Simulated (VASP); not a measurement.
The system is Rh.

```
Rh
1.0
    -1.50500    1.50500    1.50500
     1.50500   -1.50500    1.50500
     1.50500    1.50500   -1.50500
Rh
1
Direct
  0.00000 0.00000 0.00000
```

This isn't the form of Rh at room conditions, which is fcc.

| Item | Value |
| --- | --- |
| Program | VASP 6.6.1 |
| Task | relaxation of volume and atoms at fixed shape |
| Functional | PBE |
| Potentials or basis | VASP PAW PBE potentials, release 64 (Rh_pv) |
| Cutoff | 500 eV |
| k mesh | 22 × 22 × 22 |
| Occupations | methfessel-paxton, width 0.1 eV |
| Spin | no spin polarisation |

At the start: pressure 16.1 GPa; volume 13.64 Å³/atom.

Task: How do energy, volume and symmetry change on relaxing?

Result: Over 4 steps the energy falls by 39.4 meV/atom and the volume is 14.47 Å³/atom (+6.1 %); space group Im-3m (No. 229, to 0.1 Å) before and after.

Step by step:
```
step  energy change (eV)  largest force (eV/Å)  pressure (GPa)  volume (Å³)
   1              0.0000                0.0000           16.12        13.64
   2              0.1246                0.0000          -22.27        16.53
   3             -0.0393                0.0000           -0.66        14.51
   4             -0.0394                0.0000           -0.06        14.47
```

Final structure:
```yaml
crystal:
  lattice:
    - [-1.53514, 1.53514, 1.53514]
    - [1.53514, -1.53514, 1.53514]
    - [1.53514, 1.53514, -1.53514]
  atoms:
    - { symbol: Rh, position: [0.00000, 0.00000, 0.00000] }
```

Timing: the PBE cell relaxation behind this needed 88 s of wall time on one MPI rank of Intel Xeon 8259CL. Launch command: `mpirun -np 1 vasp_std > vasp.out`. The host was shared, so the time is rough.
